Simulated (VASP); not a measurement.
Set up this calculation in VASP 6.6.1, as the native input.

```yaml
Task: relaxation of cell and atoms
Functional: PBE
Potentials_or_basis: VASP PAW PBE potentials, release 64 (Al, Si, Ca_sv, Zn)
Cutoff: 600 eV
k_mesh: 2 × 2 × 2, shifted
Occupations: gaussian, width 0.1 eV
Spin: no spin polarisation
Dipole_correction: no
Further_INCAR_settings: LREAL = Auto; ALGO = Normal; EDIFF = 1e-06; ISYM = 0; IBRION = 2; EDIFFG = -0.04; NSW = 70; ISIF = 3
```

The structure of CaAl5ZnSi9 lies in POSCAR:

```
CaAl5ZnSi9
1.0
   -4.1183394200      4.1183394200     -4.1183394200
    4.1183394200      4.1183394200      4.1183394200
    4.1183394200     -4.1183394200     -4.1183394200
Al Si Ca Zn
5 9 1 1
Direct
    0.2469775238      0.9957908378      0.7468481409
    0.0012290234      0.2518294346      0.7539546488
    0.2495752878      0.2483299123      0.4967935448
    0.7543199851      0.9977861988      0.2511757730
    0.5027745560      0.5026942680      0.0045364168
    0.4960441835      0.0023573099      0.5008400305
    0.7533917914      0.4993910976      0.7506410665
    0.9938546068      0.4981184075      0.4962507525
    0.5010191847      0.2484733802      0.2435085411
    0.7509507330      0.7476405186      0.5013787025
    0.2464279538      0.4990577558      0.2508200043
    0.9988393508      0.7450334821      0.2557971363
    0.7469287598      0.2540736361      0.0020494068
    0.2562563863      0.7588563706      0.0123510678
    0.0006657204      0.9988762371      0.0004475133
    0.5019420572      0.7474241264      0.7475677437
```

The input as run:

INCAR

```
SYSTEM = CaAl5ZnSi9
  ALGO = Normal
  EDIFF = 1E-6
  EDIFFG = -0.04
  ENCUT = 600
  GGA = PE
  IBRION = 2
  ISIF = 3
  ISMEAR = 0
  ISYM = 0
  LASPH = .TRUE.
  LCHARG = .FALSE.
  LREAL = Auto
  LWAVE = .FALSE.
  NELM = 80
  NSW = 70
  PREC = Accurate
  SIGMA = 0.1
```

KPOINTS

```
Automatic mesh
0
Gamma
  2 2 2
  0.5 0.5 0.5
```

Potentials or basis: VASP PAW PBE potentials, release 64 (Al, Si, Ca_sv, Zn).

Launch:

```bash
$ cat potpaw_PBE.64/Al/POTCAR potpaw_PBE.64/Si/POTCAR potpaw_PBE.64/Ca_sv/POTCAR potpaw_PBE.64/Zn/POTCAR > POTCAR
$ mpirun -np 1 vasp_std > vasp.out
```

Results of the run:

* Relaxed volume: 16.31 Å³/atom
* Relaxed cell: a = 6.954 Å, b = 6.992 Å, c = 6.932 Å, α = 109.42°, β = 110.36°, γ = 108.15°
* Space group after relaxing (to 0.1 Å): P1 (No. 1)
* Energy gained by relaxing: 88.1 meV/atom
* Ionic steps: 25
* Pressure after relaxing: 0.0 GPa
* Largest force after relaxing: 0.035 eV/Å
* Band gap on the k mesh: zero (an odd number of electrons rules out a gap without spin polarisation)

Caveat: the k points lie up to 0.55 Å⁻¹ apart in the final cell, too coarse for converged energies and pressures of a metal; an odd number of electrons without spin polarisation forces a metal; a magnetic or distorted state may lie lower.

It took 49 min on 1 thread of Oxide Virtual Turin-like Processor, with other jobs on the host, peak memory 0.56 GiB.
